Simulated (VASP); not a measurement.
# Hf7Cl (P1) in VASP: relaxation of cell and atoms with PBE

Aim: the relaxation of cell and atoms of Hf7Cl with PBE.

Program: VASP 6.6.1. These are calculated values, not measurements. Logs are shortened: lines on timing, memory, paths and dates and some standing lists are left out, and cuts for length are marked.

**1. The cell of the first run**

The typed cell holds 8 atoms: a = 3.158 Å, b = 3.201 Å, c = 19.150 Å, α = 91.48°, β = 88.65°, γ = 119.07°.

**2. Relaxation of cell and atoms, PBE**

Contents of INCAR:

```
SYSTEM = Hf7Cl
PREC = Accurate
ENCUT = 600
EDIFF = 1E-6
ISMEAR = 0
SIGMA = 0.2
LREAL = .False.
LASPH = .True.
NELM = 80
ALGO = Normal
ISIF = 3
LWAVE = .False.
LCHARG = .False.
GGA = PE
IBRION = 2
NSW = 80
EDIFFG = -0.025
```

Contents of KPOINTS:

```
Automatic mesh
0
Gamma
  6 6 1
  0 0 0
```

Contents of POSCAR:

```
Hf7Cl
1.0
    3.1575169808      0.0136173681      0.0375265616
   -1.5669655037      2.7914846173     -0.0413108055
    0.2252448736     -0.1562731551     19.1480487892
Hf Cl
7 1
Direct
    0.3409430162      0.6529162797      0.8942100764
    0.3284008076      0.6760455966      0.1081759970
    0.3291113039      0.6626930717      0.6307860108
    0.0041099349      0.0126257566      0.4992747803
    0.0009404906      0.0089480760      0.2378349951
    0.3289392677      0.6585553712      0.3655343822
   -0.0192821156     -0.0107700503      0.7632785697
    0.0201706280      0.0056525652      0.0009051885
```

Potentials or basis: VASP PAW PBE potentials, release 64 (Hf_pv, Cl).

Run with:

```sh
cat potpaw_PBE.64/Hf_pv/POTCAR potpaw_PBE.64/Cl/POTCAR > POTCAR
mpirun -np 1 vasp_std > vasp.out
```

OUTCAR:

```text
SYSTEM = Hf7Cl
   PREC = Accurate
   ENCUT = 600
   EDIFF = 1E-6
   ISMEAR = 0
   LREAL = .False.
   LASPH = .True.
   NELM = 80
   ISIF = 3
   GGA = PE
   IBRION = 2
   NSW = 80
   EDIFFG = -0.025

 ion  position               nearest neighbor table
   1  0.341  0.653  0.894-   8 2.71   8 2.75   8 2.79   7 3.05   7 3.10   7 3.19
   2  0.328  0.676  0.108-   8 2.74   8 2.76   8 2.79   5 3.03   5 3.12   5 3.13
   3  0.329  0.663  0.631-   4 3.08   7 3.10   4 3.12   7 3.13   4 3.17   7 3.18
   4  0.004  0.013  0.499-   3 3.08   3 3.12   6 3.12   6 3.16   3 3.17   6 3.19
   5  0.001  0.009  0.238-   6 3.02   2 3.03   6 3.05   6 3.11   2 3.12   2 3.13
   6  0.329  0.659  0.366-   5 3.02   5 3.05   5 3.11   4 3.12   4 3.16   4 3.19
   7  0.981  0.989  0.763-   1 3.05   3 3.10   1 3.10   3 3.13   3 3.18   1 3.19
   8  0.020  0.006  0.001-   1 2.71   2 2.74   1 2.75   2 2.76   2 2.79   1 2.79

  LATTYP: Found a triclinic cell.
 ALAT       =     3.2014799454
 B/A-ratio  =     1.0072420339
 C/A-ratio  =     5.9816121066
 COS(alpha) =     0.0024705035
 COS(beta)  =     0.0257747221
 COS(gamma) =     0.5170835671

  Lattice vectors:

 A1 = (  -1.5669655037,   2.7914846173,  -0.0413108055)
 A2 = (   1.5905514771,   2.8051019854,  -0.0037842439)
 A3 = (  -0.2252448736,   0.1562731551, -19.1480487892)

Analysis of symmetry for initial positions (statically):
=====================================================================
 Subroutine PRICEL returns:
 Original cell was already a primitive cell.

 Routine SETGRP: Setting up the symmetry group for a
 triclinic supercell.

 Subroutine GETGRP returns: Found  1 space group operations
 (whereof  1 operations were pure point group operations)
 out of a pool of  2 trial point group operations.

The static configuration has the point symmetry C_1 .

Analysis of symmetry for dynamics (positions and initial velocities):
=====================================================================
 Subroutine PRICEL returns:
 Original cell was already a primitive cell.

 Routine SETGRP: Setting up the symmetry group for a
 triclinic supercell.

 Subroutine GETGRP returns: Found  1 space group operations
 (whereof  1 operations were pure point group operations)
 out of a pool of  2 trial point group operations.

The dynamic configuration has the point symmetry C_1 .

 Subroutine INISYM returns: Found  1 space group operations
 (whereof  1 operations are pure point group operations),
 and found     1 'primitive' translations

----------------------------------------------------------------------------------------

                                     Primitive cell

  volume of cell :     169.1476

  direct lattice vectors                    reciprocal lattice vectors
     3.157516981  0.013617368  0.037526562     0.315966755  0.177330459 -0.002269573
    -1.566965504  2.791484617 -0.041310805    -0.001576200  0.357390975  0.002935320
     0.225244874 -0.156273155 19.148048789    -0.000622636  0.000423516  0.052235423

  length of vectors
     3.157769333  3.201479945 19.150011201     0.362334422  0.357406505  0.052240851

  position of ions in fractional coordinates (direct lattice)
     0.340943016  0.652916280  0.894210076
     0.328400808  0.676045597  0.108175997
     0.329111304  0.662693072  0.630786011
     0.004109935  0.012625757  0.499274780
     0.000940491  0.008948076  0.237834995
     0.328939268  0.658555371  0.365534382
     0.980717884  0.989229950  0.763278570
     0.020170628  0.005652565  0.000905188

  ion indices of the primitive-cell ions
   primitive index   ion index
                 1           1
                 2           2
                 3           3
                 4           4
                 5           5
                 6           6
                 7           7
                 8           8

----------------------------------------------------------------------------------------

 KPOINTS: Automatic mesh

Automatic generation of k-mesh.
 Grid dimensions read from file:
 generate k-points for:    6    6    1

 Generating k-lattice:

  Cartesian coordinates                     Fractional coordinates (reciprocal lattice)
     0.052661126  0.029555076 -0.000378262     0.166666667  0.000000000  0.000000000
    -0.000262700  0.059565163  0.000489220     0.000000000  0.166666667  0.000000000
    -0.000622636  0.000423516  0.052235423    -0.000000000  0.000000000  1.000000000

  Length of vectors
     0.060389070  0.059567751  0.052240851

  Shift w.r.t. Gamma in fractional coordinates (k-lattice)
     0.000000000  0.000000000  0.000000000

 Subroutine IBZKPT returns following result:
 ===========================================

 Found     20 irreducible k-points:

 Following reciprocal coordinates:
            Coordinates               Weight
  0.000000  0.000000  0.000000      1.000000
  0.166667 -0.000000  0.000000      2.000000
  0.333333 -0.000000 -0.000000      2.000000
  0.500000 -0.000000 -0.000000      1.000000
 -0.000000  0.166667  0.000000      2.000000
  0.166667  0.166667  0.000000      2.000000
[... 12 lines left out ...]
  0.333333  0.500000  0.000000      2.000000
  0.500000  0.500000 -0.000000      1.000000
   k-points           NKPTS =     20   k-points in BZ     NKDIM =     20   number of bands    NBANDS=     46
   number of dos      NEDOS =    301   number of ions     NIONS =      8
   total plane-waves  NPLWV = 125440
   dimension x,y,z NGX =    28 NGY =   28 NGZ =  160
   dimension x,y,z NGXF=    56 NGYF=   56 NGZF=  320
   ions per type =               7   1
   NGX,Y,Z   is equivalent  to a cutoff of  14.74, 14.54, 13.89 a.u.
   NGXF,Y,Z  is equivalent  to a cutoff of  29.48, 29.08, 27.78 a.u.
 SYSTEM =  Hf7Cl
   PREC   = accura    normal or accurate (medium, high low for compatibility)
   ISTART =      0    job   : 0-new  1-cont  2-samecut
   ICHARG =      2    charge: 1-file 2-atom 10-const
   ISPIN  =      1    spin polarized calculation?
   LNONCOLLINEAR =      F non collinear calculations
   LSORBIT =      F    spin-orbit coupling
   LASPH  =      T    aspherical Exc in radial PAW
   ENCUT  =  600.0 eV  44.10 Ry    6.64 a.u.   6.31  6.39 38.25*2*pi/ulx,y,z
   NELM   =     80;   NELMIN=  2; NELMDL= -5     # of ELM steps
   EDIFF  = 0.1E-05   stopping-criterion for ELM
   LREAL  =      F    real-space projection
   EDIFFG = -.3E-01   stopping-criterion for IOM
   NSW    =     80    number of steps for IOM
   IBRION =      2    ionic relax: 0-MD 1-quasi-New 2-CG
   NFREE  =      1    steps in history (QN), initial steepest desc. (CG)
   ISIF   =      3    stress and relaxation
   ISYM   =      2    0-nonsym 1-usesym 2-fastsym
   POTIM  = 0.5000    time-step for ionic-motion
   TEBEG  =    0.0;   TEEND  =   0.0 temperature during run
   PSTRESS=    0.0 pullay stress
   NELECT =      77.0000    total number of electrons
   NUPDOWN=      -1.0000    fix difference up-down
   EMIN   =  10.00;   EMAX   =-10.00  energy-range for DOS
   EFERMI =   0.00;   METHOD = LEGACY
   ISMEAR =     0;   SIGMA  =   0.20  broadening in eV -4-tet -1-fermi 0-gaus
   EFERMI_NEDOS =   21; number of points for ismear=-14 and -15
   IALGO  =     38    algorithm
   IMIX   =      4    mixing-type and parameters
     AMIX     =   0.40;   BMIX     =  1.00
     AMIX_MAG =   1.60;   BMIX_MAG =  1.00
  volume/ion in A,a.u.               =      21.14       142.68
  Fermi-wavevector in a.u.,A,eV,Ry     =   1.259360  2.379845 21.578659  1.585987
  Thomas-Fermi vector in A             =   2.392923
   LORBIT       =      0    0 simple, 1 ext, 2 COOP (PROOUT), +10 PAW based schemes
   GGA     = PE    functional components
   LHFCALC =     F    Hartree Fock is set to
   AEXX    =    0.0000 exact exchange contribution
   IVDW    =     0    specifies the selected vdW correction
   LEPSILON=     F    determine dielectric tensor
   LRPA    =     F    only Hartree local field effects (RPA)
 conjugate gradient relaxation of ions
 non-spin polarized calculation
 Gauss-broadening in eV      SIGMA  =   0.20
  energy-cutoff  :      600.00
  volume of cell :      169.15
 maximum number of plane-waves:      5676
 NGX is ok and might be reduce to    28

--------------------------------------- Ionic step        1  -------------------------------------------

 number of electron      77.0000000 magnetization

 Free energy of the ion-electron system (eV)
  ---------------------------------------------------
  ext. energy  EPLUGINS =         0.00000000
  ---------------------------------------------------
  free energy    TOTEN  =       -72.53959317 eV

  energy without entropy =      -72.38004194  energy(sigma->0) =      -72.45981755

------------------------ aborting loop because EDIFF is reached ----------------------------------------

  FORCE on cell =-STRESS in cart. coord.  units (eV):
  Direction    XX          YY          ZZ          XY          YZ          ZX
  --------------------------------------------------------------------------------------
  -------------------------------------------------------------------------------------
  Total        2.1482824     -0.0537226      2.3215933     -0.2823486      0.7543985     -1.1398378
  in kB       20.3486698     -0.5088638     21.9902829     -2.6744246      7.1457118    -10.7966174
  external PRESSURE =      13.9433630 kB  Pullay stress =       0.0000000 kB
[... 107 lines left out ...]
  FREE ENERGIE OF THE ION-ELECTRON SYSTEM (eV)
  ---------------------------------------------------
  free  energy   TOTEN  =       -72.5849556309 eV

  energy  without entropy=      -72.4216127298  energy(sigma->0) =      -72.50328418

[... ionic steps 4 to 10 ...]

--------------------------------------- Ionic step       11  -------------------------------------------

 number of electron      77.0000002 magnetization

------------------------ aborting loop because EDIFF is reached ----------------------------------------

  FORCE on cell =-STRESS in cart. coord.  units (eV):
  Direction    XX          YY          ZZ          XY          YZ          ZX
  --------------------------------------------------------------------------------------
  -------------------------------------------------------------------------------------
  Total       -0.0001010     -0.0953435     -0.1355759     -0.0624911      0.0757197     -0.1014067
  in kB       -0.0009417     -0.8890875     -1.2642589     -0.5827363      0.7060943     -0.9456282
  external PRESSURE =      -0.7180961 kB  Pullay stress =       0.0000000 kB
[... 69 lines left out ...]
  energy  without entropy=      -72.4669202203  energy(sigma->0) =      -72.54375261

--------------------------------------- Ionic step       13  -------------------------------------------

 number of electron      77.0000003 magnetization

 Free energy of the ion-electron system (eV)
  ---------------------------------------------------
  ext. energy  EPLUGINS =         0.00000000
  ---------------------------------------------------
  free energy    TOTEN  =       -72.62088451 eV

  energy without entropy =      -72.46677854  energy(sigma->0) =      -72.54383152

 E-fermi :   5.4709     XC(G=0): -11.2611

 val. band max:        5.4454277609   @ k =  -0.1667   0.1667  -0.0000
 cond. band min:       5.5029826554   @ k =   0.1667  -0.0000   0.0000
 fundamental gap:      0.0575548945
 Fermi energy:         5.4709226100

 k-point     1 :       0.0000    0.0000    0.0000
  band No.  band energies     occupation
      1     -25.8405      2.00000
      2     -25.8149      2.00000
      3     -25.5095      2.00000
      4     -25.2886      2.00000
      5     -25.2448      2.00000
      6     -25.2427      2.00000
[... 1004 lines left out ...]
  FREE ENERGIE OF THE ION-ELECTRON SYSTEM (eV)
  ---------------------------------------------------
  free  energy   TOTEN  =       -72.6208845079 eV

  energy  without entropy=      -72.4667785356  energy(sigma->0) =      -72.54383152

 reached required accuracy - stopping structural energy minimisation
```

Run time: 49 min. Hardware: 1 thread of Intel Xeon Platinum 8488C (Sapphire Rapids), shared host; peak memory 0.46 GiB.

Results:

- Free energy: -72.6209 eV
- Relaxed volume: 21.45 Å³/atom
- Relaxed cell: a = 3.203 Å, b = 3.198 Å, c = 19.329 Å, α = 90.04°, β = 89.97°, γ = 119.93°
- Space group after relaxing (to 0.1 Å): P-6m2 (No. 187)
- Energy gained by relaxing: 10.2 meV/atom
- Ionic steps: 13
- Pressure after relaxing: 0.0 GPa
- Largest force after relaxing: 0.025 eV/Å
- Band gap on the k mesh: zero (an odd number of electrons rules out a gap without spin polarisation)

Forces in eV/Å, atoms in the order of the input:
```
Hf  -0.009  0.006  0.008
Hf  -0.024 -0.005  0.004
Hf   0.007  0.001 -0.005
Hf   0.002  0.000 -0.004
Hf   0.021 -0.012 -0.004
Hf  -0.003 -0.004  0.003
Hf   0.004  0.007  0.001
Cl   0.001  0.007 -0.004
```

Step by step:
| step | energy change (eV) | largest force (eV/Å) | pressure (GPa) | volume (Å³) |
| --- | --- | --- | --- | --- |
| 1 | 0.0000 | 0.4125 | 1.39 | 169.15 |
| 2 | -0.0447 | 0.2386 | -1.36 | 173.67 |
| 3 | -0.0454 | 0.2561 | -1.08 | 173.17 |
| 4 | -0.0681 | 0.1477 | 0.04 | 171.42 |
| 5 | -0.0683 | 0.1422 | 0.15 | 171.25 |
| 6 | -0.0729 | 0.1168 | 0.04 | 171.49 |
| 7 | -0.0765 | 0.0805 | -0.15 | 171.97 |
| 8 | -0.0788 | 0.0777 | 0.19 | 171.41 |
| 9 | -0.0790 | 0.0757 | 0.32 | 171.20 |
| 10 | -0.0804 | 0.0484 | 0.06 | 171.61 |
| 11 | -0.0806 | 0.0350 | -0.07 | 171.81 |
| 12 | -0.0810 | 0.0276 | -0.03 | 171.73 |
| 13 | -0.0813 | 0.0246 | 0.04 | 171.57 |

Final structure:
```
CELL_PARAMETERS angstrom
3.20299 0.00325 0.00122
-1.59858 2.76967 -0.00133
0.00441 -0.00276 19.32857
ATOMIC_POSITIONS crystal
Hf 0.33516 0.66297 0.89114
Hf 0.33939 0.66904 0.10868
Hf 0.32982 0.66498 0.63087
Hf 0.99695 0.00068 0.50005
Hf 0.99906 0.00504 0.23654
Hf 0.33348 0.67061 0.36915
Hf 0.99619 0.99500 0.76349
Cl 0.00327 0.99835 0.00008
```

Caveat: the k points lie up to 0.38 Å⁻¹ apart in the final cell, too coarse for converged energies and pressures of a metal; spin-orbit coupling is left out, which moves the levels of the heavy elements.

The gap in the log of VASP goes by the Fermi energy; the results here count the filled bands.